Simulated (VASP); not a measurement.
# Si (I4_1/amd) in VASP: relaxation of cell and atoms with PBE

Aim: the relaxation of cell and atoms of Si with PBE.

All numbers are computed with VASP 6.6.1; they aren't measurements. Logs are shortened: lines on timing, memory, paths and dates and some standing lists are left out, and cuts for length are marked.

### Step 1. The cell of the first run

It takes space group I4_1/amd (No. 141, tetragonal). The conventional cell has a = 3.490 Å, b = 3.490 Å, c = 10.198 Å, α = 90.00°, β = 90.00°, γ = 90.00°. Within 3.3 Å of Si (site symmetry 2mm) lie 10 Si at 2.51 to 3.09 Å.

The cell was generated, and may not be a known phase.

### Step 2. Relaxation of cell and atoms, PBE

INCAR

```
PREC = Accurate
ENCUT = 600
EDIFF = 1E-7
ISMEAR = 0
SIGMA = 0.1
LREAL = False
LASPH = True
NELM = 60
ALGO = Normal
ISIF = 3
LWAVE = False
LCHARG = False
GGA = PE
IBRION = 2
NSW = 100
EDIFFG = -0.01
```

KPOINTS

```
Automatic mesh
0
Gamma
  18 18 18
```

POSCAR

```
Si
1.0
   -1.7451398906      1.7451398906      5.0988753730
    1.7451398906     -1.7451398906      5.0988753730
    1.7451398906      1.7451398906     -5.0988753730
Si
4
Direct
    0.7863204422      0.7863204422      0.0000000000
    0.5363204422      0.0363204422      0.5000000000
    0.2136795578      0.2136795578      0.0000000000
    0.9636795578      0.4636795578      0.5000000000
```

Potentials or basis: VASP PAW PBE potentials, release 64 (Si).

On the command line:

```
$ cat potpaw_PBE.64/Si/POTCAR > POTCAR
$ mpirun -np 1 vasp_std > vasp.out
```

OUTCAR:

```text
PREC = Accurate
   ENCUT = 600
   EDIFF = 1E-7
   ISMEAR = 0
   LREAL = False
   LASPH = True
   NELM = 60
   ISIF = 3
   GGA = PE
   IBRION = 2
   NSW = 100
   EDIFFG = -0.01

 ion  position               nearest neighbor table
   1  0.786  0.786  0.000-   4 2.51   4 2.51   3 2.58   3 2.58   3 2.58   3 2.58   2 3.09   2 3.09
                             2 3.09   2 3.09
   2  0.536  0.036  0.500-   3 2.51   3 2.51   4 2.58   4 2.58   4 2.58   4 2.58   1 3.09   1 3.09
                             1 3.09   1 3.09
   3  0.214  0.214  0.000-   2 2.51   2 2.51   1 2.58   1 2.58   1 2.58   1 2.58   4 3.09   4 3.09
                             4 3.09   4 3.09
   4  0.964  0.464  0.500-   1 2.51   1 2.51   2 2.58   2 2.58   2 2.58   2 2.58   3 3.09   3 3.09
                             3 3.09   3 3.09

  LATTYP: Found a body centered tetragonal cell.
 ALAT       =     3.4902797812
 C/A-ratio  =     2.9217573906

  Lattice vectors:

 A1 = (  -1.7451398906,   1.7451398906,   5.0988753730)
 A2 = (   1.7451398906,  -1.7451398906,   5.0988753730)
 A3 = (   1.7451398906,   1.7451398906,  -5.0988753730)

Analysis of symmetry for initial positions (statically):
=====================================================================
 Subroutine PRICEL returns:
 Original cell was already a primitive cell.

 Routine SETGRP: Setting up the symmetry group for a
 body centered tetragonal supercell.

 Subroutine GETGRP returns: Found 16 space group operations
 (whereof  8 operations were pure point group operations)
 out of a pool of 16 trial point group operations.

The static configuration has the point symmetry D_2d.
 The point group associated with its full space group is D_4h.

Analysis of symmetry for dynamics (positions and initial velocities):
=====================================================================
 Subroutine PRICEL returns:
 Original cell was already a primitive cell.

 Routine SETGRP: Setting up the symmetry group for a
 body centered tetragonal supercell.

 Subroutine GETGRP returns: Found 16 space group operations
 (whereof  8 operations were pure point group operations)
 out of a pool of 16 trial point group operations.

The dynamic configuration has the point symmetry D_2d.
 The point group associated with its full space group is D_4h.

 Subroutine INISYM returns: Found 16 space group operations
 (whereof  8 operations are pure point group operations),
 and found     1 'primitive' translations

----------------------------------------------------------------------------------------

                                     Primitive cell

  volume of cell :      62.1148

  direct lattice vectors                    reciprocal lattice vectors
    -1.745139891  1.745139891  5.098875373     0.000000000  0.286509983  0.098060840
     1.745139891 -1.745139891  5.098875373     0.286509983  0.000000000  0.098060840
     1.745139891  1.745139891 -5.098875373     0.286509983  0.286509983  0.000000000

  length of vectors
     5.664764474  5.664764474  5.664764474     0.302826516  0.302826516  0.405186303

  position of ions in fractional coordinates (direct lattice)
     0.786320442  0.786320442  0.000000000
     0.536320442  0.036320442  0.500000000
     0.213679558  0.213679558  0.000000000
     0.963679558  0.463679558  0.500000000

  ion indices of the primitive-cell ions
   primitive index   ion index
                 1           1
                 2           2
                 3           3
                 4           4

----------------------------------------------------------------------------------------

 KPOINTS: Automatic mesh

Automatic generation of k-mesh.
 Grid dimensions read from file:
 generate k-points for:   18   18   18

 Generating k-lattice:

  Cartesian coordinates                     Fractional coordinates (reciprocal lattice)
     0.000000000  0.015917221  0.005447824     0.055555556 -0.000000000  0.000000000
     0.015917221  0.000000000  0.005447824    -0.000000000  0.055555556  0.000000000
     0.015917221  0.015917221  0.000000000     0.000000000  0.000000000  0.055555556

  Length of vectors
     0.016823695  0.016823695  0.022510350

  Shift w.r.t. Gamma in fractional coordinates (k-lattice)
     0.000000000  0.000000000  0.000000000

 Subroutine IBZKPT returns following result:
 ===========================================

 Found    480 irreducible k-points:

 Following reciprocal coordinates:
            Coordinates               Weight
  0.000000  0.000000  0.000000      1.000000
  0.055556  0.000000 -0.000000      8.000000
  0.111111  0.000000 -0.000000      8.000000
  0.166667  0.000000  0.000000      8.000000
  0.222222 -0.000000  0.000000      8.000000
  0.277778  0.000000 -0.000000      8.000000
[... 16 lines left out ...]
 -0.277778  0.055556  0.000000     16.000000
 -0.222222  0.055556 -0.000000     16.000000
 [... further k-points ...]
   k-points           NKPTS =    480   k-points in BZ     NKDIM =    480   number of bands    NBANDS=     12
   number of dos      NEDOS =    301   number of ions     NIONS =      4
   total plane-waves  NPLWV = 110592
   dimension x,y,z NGX =    48 NGY =   48 NGZ =   48
   dimension x,y,z NGXF=    96 NGYF=   96 NGZF=   96
   ions per type =               4
   NGX,Y,Z   is equivalent  to a cutoff of  14.09, 14.09, 14.09 a.u.
   NGXF,Y,Z  is equivalent  to a cutoff of  28.17, 28.17, 28.17 a.u.
 SYSTEM =  unknown system
   PREC   = accura    normal or accurate (medium, high low for compatibility)
   ISTART =      0    job   : 0-new  1-cont  2-samecut
   ICHARG =      2    charge: 1-file 2-atom 10-const
   ISPIN  =      1    spin polarized calculation?
   LNONCOLLINEAR =      F non collinear calculations
   LSORBIT =      F    spin-orbit coupling
   LASPH  =      T    aspherical Exc in radial PAW
   ENCUT  =  600.0 eV  44.10 Ry    6.64 a.u.  11.31 11.31 11.31*2*pi/ulx,y,z
   NELM   =     60;   NELMIN=  2; NELMDL= -5     # of ELM steps
   EDIFF  = 0.1E-06   stopping-criterion for ELM
   LREAL  =      F    real-space projection
   EDIFFG = -.1E-01   stopping-criterion for IOM
   NSW    =    100    number of steps for IOM
   IBRION =      2    ionic relax: 0-MD 1-quasi-New 2-CG
   NFREE  =      1    steps in history (QN), initial steepest desc. (CG)
   ISIF   =      3    stress and relaxation
   ISYM   =      2    0-nonsym 1-usesym 2-fastsym
   POTIM  = 0.5000    time-step for ionic-motion
   TEBEG  =    0.0;   TEEND  =   0.0 temperature during run
   PSTRESS=    0.0 pullay stress
   NELECT =      16.0000    total number of electrons
   NUPDOWN=      -1.0000    fix difference up-down
   EMIN   =  10.00;   EMAX   =-10.00  energy-range for DOS
   EFERMI =   0.00;   METHOD = LEGACY
   ISMEAR =     0;   SIGMA  =   0.10  broadening in eV -4-tet -1-fermi 0-gaus
   EFERMI_NEDOS =   21; number of points for ismear=-14 and -15
   IALGO  =     38    algorithm
   IMIX   =      4    mixing-type and parameters
     AMIX     =   0.40;   BMIX     =  1.00
     AMIX_MAG =   1.60;   BMIX_MAG =  1.00
  volume/ion in A,a.u.               =      15.53       104.79
  Fermi-wavevector in a.u.,A,eV,Ry     =   1.041637  1.968409 14.762434  1.085008
  Thomas-Fermi vector in A             =   2.176267
   LORBIT       =      0    0 simple, 1 ext, 2 COOP (PROOUT), +10 PAW based schemes
   GGA     = PE    functional components
   LHFCALC =     F    Hartree Fock is set to
   AEXX    =    0.0000 exact exchange contribution
   IVDW    =     0    specifies the selected vdW correction
   LEPSILON=     F    determine dielectric tensor
   LRPA    =     F    only Hartree local field effects (RPA)
 conjugate gradient relaxation of ions
 non-spin polarized calculation
 Gauss-broadening in eV      SIGMA  =   0.10
  energy-cutoff  :      600.00
  volume of cell :       62.11
 maximum number of plane-waves:      2096
 NGX is ok and might be reduce to    48

--------------------------------------- Ionic step        1  -------------------------------------------

 number of electron      16.0000000 magnetization

 Free energy of the ion-electron system (eV)
  ---------------------------------------------------
  ext. energy  EPLUGINS =         0.00000000
  ---------------------------------------------------
  free energy    TOTEN  =       -19.90840147 eV

  energy without entropy =      -19.90000633  energy(sigma->0) =      -19.90420390

------------------------ aborting loop because EDIFF is reached ----------------------------------------

  FORCE on cell =-STRESS in cart. coord.  units (eV):
  Direction    XX          YY          ZZ          XY          YZ          ZX
  --------------------------------------------------------------------------------------
  -------------------------------------------------------------------------------------
  Total       -0.4140434     -0.4140434      0.8187191      0.0000000     -0.0000000      0.0000000
  in kB      -10.6797625    -10.6797625     21.1178961      0.0000000     -0.0000000      0.0000000
  external PRESSURE =      -0.0805430 kB  Pullay stress =       0.0000000 kB
[... 95 lines left out ...]
  FREE ENERGIE OF THE ION-ELECTRON SYSTEM (eV)
  ---------------------------------------------------
  free  energy   TOTEN  =       -19.9254328096 eV

  energy  without entropy=      -19.9179413148  energy(sigma->0) =      -19.92168706

[... ionic steps 4 to 8 ...]

--------------------------------------- Ionic step        9  -------------------------------------------

 number of electron      16.0000000 magnetization

------------------------ aborting loop because EDIFF is reached ----------------------------------------
[... 71 lines left out ...]
--------------------------------------- Ionic step       11  -------------------------------------------

 number of electron      16.0000000 magnetization

 Free energy of the ion-electron system (eV)
  ---------------------------------------------------
  ext. energy  EPLUGINS =         0.00000000
  ---------------------------------------------------
  free energy    TOTEN  =       -19.93430329 eV

  energy without entropy =      -19.92662392  energy(sigma->0) =      -19.93046360

 E-fermi :   8.8968     XC(G=0): -10.7727

 val. band max:        8.8951400223   @ k =   0.2778   0.0000  -0.0000
 cond. band min:       8.8981785149   @ k =   0.5000   0.1667   0.1111
 fundamental gap:      0.0030384927
 Fermi energy:         8.8968352696

 k-point     1 :       0.0000    0.0000    0.0000
  band No.  band energies     occupation
      1      -4.7917      2.00000
      2      -0.4155      2.00000
      3       0.8588      2.00000
      4       7.2268      2.00000
      5       7.2268      2.00000
      6       7.5181      2.00000
      7       7.5181      2.00000
      8       9.1870      0.00004
      9       9.3591      0.00000
     10       9.5723      0.00000
     11      10.0690      0.00000
     12      14.7730      0.00000
[... 331 lines left out ...]
 k-point    24 :      -0.2222    0.0556   -0.0000
  band No.  band energies     occupation
      1      -4.1288      2.00000
      2      -0.1702      2.00000
      3       1.7108      2.00000
      4       3.5324      2.00000
      5       4.4112      2.00000
      6       6.9985      2.00000
      7       7.8019      2.00000
      8      10.2049      0.00000
      9      10.9628      0.00000
     10      11.9399      0.00000
     11      12.5655      0.00000
     12      13.0571      0.00000

 [... further k-points ...]

------------------------ aborting loop because EDIFF is reached ----------------------------------------

  FORCE on cell =-STRESS in cart. coord.  units (eV):
  Direction    XX          YY          ZZ          XY          YZ          ZX
  --------------------------------------------------------------------------------------
  -------------------------------------------------------------------------------------
  Total       -0.0218646     -0.0218646     -0.0368320      0.0000000      0.0000000      0.0000000
  in kB       -0.5579326     -0.5579326     -0.9398660      0.0000000      0.0000000      0.0000000
  external PRESSURE =      -0.6852437 kB  Pullay stress =       0.0000000 kB
[... 19 lines left out ...]
  FREE ENERGIE OF THE ION-ELECTRON SYSTEM (eV)
  ---------------------------------------------------
  free  energy   TOTEN  =       -19.9343032899 eV

  energy  without entropy=      -19.9266239173  energy(sigma->0) =      -19.93046360

 reached required accuracy - stopping structural energy minimisation
```

It took 72 min on 1 thread of Intel Xeon Platinum 8375C at 2.90GHz (Ice Lake), shared host; peak memory 0.58 GiB.

What came out:

- Free energy: -19.9343 eV
- Relaxed volume: 15.70 Å³/atom
- Relaxed cell: a = 5.844 Å, b = 5.844 Å, c = 5.844 Å, α = 145.79°, β = 145.79°, γ = 49.16°
- Space group after relaxing (to 0.1 Å): I4_1/amd (No. 141)
- Energy gained by relaxing: 6.5 meV/atom
- Ionic steps: 11
- Pressure after relaxing: -0.1 GPa
- Band gap on the k mesh: zero (bands 8 and 9 overlap by 4.83 eV)

The path:
| step | energy change (eV) | largest force (eV/Å) | pressure (GPa) | volume (Å³) |
| --- | --- | --- | --- | --- |
| 1 | 0.0000 | 0.0257 | -0.01 | 62.11 |
| 2 | -0.0105 | 0.0154 | 0.15 | 62.10 |
| 3 | -0.0170 | 0.1335 | 0.91 | 62.02 |
| 4 | -0.0195 | 0.0909 | 0.56 | 62.06 |
| 5 | -0.0196 | 0.0981 | 0.61 | 62.05 |
| 6 | -0.0226 | 0.0904 | -0.33 | 62.79 |
| 7 | -0.0227 | 0.0895 | -0.43 | 62.87 |
| 8 | -0.0253 | 0.0421 | -0.15 | 62.78 |
| 9 | -0.0258 | 0.0087 | 0.04 | 62.72 |
| 10 | -0.0258 | 0.0070 | 0.05 | 62.72 |
| 11 | -0.0259 | 0.0006 | -0.07 | 62.79 |

Final structure:
```
Si
1.0
    -1.71866    1.71866    5.31408
     1.71866   -1.71866    5.31408
     1.71866    1.71866   -5.31408
Si
4
Cartesian
  0.0000 0.0000 8.3777
  0.0000 1.7187 0.4066
  0.0000 0.0000 2.2505
  0.0000 1.7187 4.9075
```
